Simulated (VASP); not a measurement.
**Tl4Se3 (a cell with a defect): single point with LDA**

The system is Tl4Se3 (a cell with a defect).

```xyz
7
Lattice="-3.0398 6.1975 3.1547 3.0502 -2.9831 6.0887 3.0747 3.0945 0.0434" Properties=species:S:1:pos:R:3 pbc="T T T"
Se    1.4213    1.8322    1.2197
Se    4.6769    1.7533    4.5410
Se    1.3467    1.7404    7.5173
Tl   -2.7320    6.1090    3.2241
Tl    2.9582    0.2912    2.8412
Tl    3.0240    2.8290    6.2399
Tl   -0.0550    3.0569    2.9549
```

```json
{"Program": "VASP 6.6.1", "Task": "single point", "Functional": "LDA", "Potentials or basis": "VASP PAW LDA potentials, release 64 (Se, Tl_d)", "Cutoff": "520 eV", "k mesh": "2 × 2 × 4", "Occupations": "fermi-dirac, width 0.05 eV", "Spin": "no spin polarisation", "Dipole correction": "no", "Further INCAR settings": "ALGO = Normal; EDIFF = 1e-06; NBANDS = 44"}
```

* Pressure: 8.0 GPa
* Largest force: 3.005 eV/Å
* Band gap on the k mesh: zero (band 35 reaches 3.84 eV, above the bottom of band 36 at 3.43 eV)

Forces in eV/Å, atoms in the order of the input:
```
Se  -0.344  0.721 -0.318
Se   0.140 -0.375  0.616
Se  -1.546 -2.188  0.129
Tl  -0.732  0.689 -0.166
Tl   1.449 -0.999 -0.358
Tl   1.614  1.787 -1.797
Tl  -0.581  0.366  1.894
```

Stress tensor (GPa, compression positive):
```
 8.68  2.24 -4.40
 2.24  7.26  0.70
-4.40  0.70  8.02
```

Levels at points of the mesh, in eV from the Fermi level:
```csv
k point,band 32,band 33,band 34,band 35,band 36,band 37,band 38,band 39
"(0.00, 0.00, 0.00)",-2.05,-1.98,-1.41,-0.62,-0.33,1.38,1.79,3.05
"(0.50, 0.00, 0.00)",-2.08,-2.03,-1.63,-1.12,-0.05,0.54,1.92,3.06
"(0.00, 0.50, 0.00)",-2.44,-2.10,-1.25,-0.39,-0.02,1.26,2.09,2.71
"(0.50, 0.50, 0.00)",-2.14,-2.04,-1.50,-0.49,-0.18,1.22,1.48,2.46
"(0.00, 0.00, 0.50)",-2.97,-1.99,-0.59,-0.32,0.25,1.33,1.57,2.22
"(0.50, 0.00, 0.50)",-2.99,-2.10,-0.44,-0.34,0.30,1.30,1.68,2.15
"(0.00, 0.50, 0.50)",-2.75,-1.64,-1.39,-0.49,0.18,0.77,1.60,1.77
"(0.50, 0.50, 0.50)",-2.73,-1.97,-1.16,-0.52,0.27,0.76,1.47,1.91
```

Wall time 3.1 min on 1 thread of AMD EPYC 9R45, with other jobs on the host, peak memory 0.26 GiB.

Caveat: the k points lie up to 0.44 Å⁻¹ apart; spin-orbit coupling is left out, which moves the levels of the heavy elements.
